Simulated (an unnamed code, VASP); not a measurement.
# One calculation of ZnCd2Te3, two programs

```
Zn Cd Te
1.0
     4.52806    0.00000    0.00000
     0.00000    4.52806    0.00000
     0.00000    0.00000    8.41180
Zn Cd Te
1 2 3
Direct
  0.50000 0.50000 0.00000
  0.50000 0.00000 0.00000
  0.00000 0.50000 0.00000
  0.50000 0.50000 0.21403
  0.50000 0.50000 0.78597
  0.50000 0.50000 0.50000
```

Alike in both runs: task relaxation of cell and atoms; functional PBE; k mesh 4 × 4 × 2; occupations gaussian, width 0.1 eV; no spin polarisation.

```csv
,VASP,unnamed code
version,VASP 6.6.1,unnamed code
potentials or method,"VASP PAW PBE potentials, release 64 (Zn, Cd, Te)","scalar-relativistic, plane waves, PAW"
plane-wave cutoff (eV),600,420
valence electrons in the cell,54,100
```

|  | VASP | unnamed code | unnamed code less VASP |
| --- | --- | --- | --- |
| gap on the k mesh at the Fermi level, each at its own relaxed structure (eV) | none | none | - |
| relaxed volume (Å³/atom) | 49.15 | 49.84 | +0.685 |
| relaxed length of the cell vector where the two differ most in proportion (Å) | 5.209 | 5.244 | +0.0350 |

A gap of «none» marks a metal or a gap that the smearing closes. VASP's potentials hold 54 valence electrons a cell and the unnamed code's 100, so a difference there can come from the potentials and not from the codes.

The k mesh is coarse, so the values compare programs but aren't converged. Spin-orbit coupling is off throughout. Noted on VASP's run: the volume moved by over 15 %.

Cost of the runs:

- unnamed code: 177 s of wall time on 1 thread of an Arm Neoverse V1, started by `dft run input.yaml --threads 1 --pin off --max-ram 2560MiB --backend cpu --events-out ev --progress --plain --runs-dir out`.

Each run was timed once on a host shared with other jobs, which can slow it. The unnamed code's time covers its whole relaxation, of 14 steps. The unnamed code was a development build. These times show the scale of the cost.
